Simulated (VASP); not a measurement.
A run of VASP 6.6.1:

File INCAR:

```
SYSTEM = MnO2
PREC = Accurate ; ENCUT = 520
EDIFF = 1E-7 ; ISMEAR = 0
SIGMA = 0.05 ; LREAL = .FALSE.
LASPH = .TRUE. ; NELM = 150
ALGO = Normal ; ISIF = 2
LWAVE = .FALSE. ; LCHARG = .FALSE.
ISPIN = 2 ; MAGMOM = 3 3 0 0 0 0
LORBIT = 11 ; NUPDOWN = 6.0
LMAXMIX = 4 ; LDAU = .TRUE.
LDAUTYPE = 2 ; LDAUL = 2 -1
LDAUU = 5.9 0 ; LDAUJ = 0 0
LDAUPRINT = 1 ; GGA = PE
NBANDS = 38
```

File KPOINTS:

```
Automatic mesh
0
G
  5 5 8
  0 0 0
```

File POSCAR:

```
MnO2
1.0
    4.4000000000      0.0000000000      0.0000000000
    0.0000000000      4.4000000000      0.0000000000
    0.0000000000      0.0000000000      2.8700000000
Mn O
2 4
Direct
    0.0000000000      0.0000000000      0.0000000000
    0.5000000000      0.5000000000      0.5000000000
    0.3030000000      0.3030000000      0.0000000000
    0.1970000000      0.8030000000      0.5000000000
    0.6970000000      0.6970000000      0.0000000000
    0.8030000000      0.1970000000      0.5000000000
```

Potentials or basis: VASP PAW PBE potentials, release 64 (Mn_pv, O).

The run is started by

```bash
$ cat potpaw_PBE.64/Mn_pv/POTCAR potpaw_PBE.64/O/POTCAR > POTCAR
$ mpirun -np 1 vasp_std > vasp.out
```

Hardware: 1 thread of AMD EPYC 9R45 96-Core Processor (Zen 5), with other jobs on the host.

Task: How long does it take, and how much memory?

Result: Wall time 110 s on 1 thread of AMD EPYC 9R45 96-Core Processor (Zen 5), on a shared host, peak memory 0.22 GiB. Counts: scf iterations 18, k points 30.
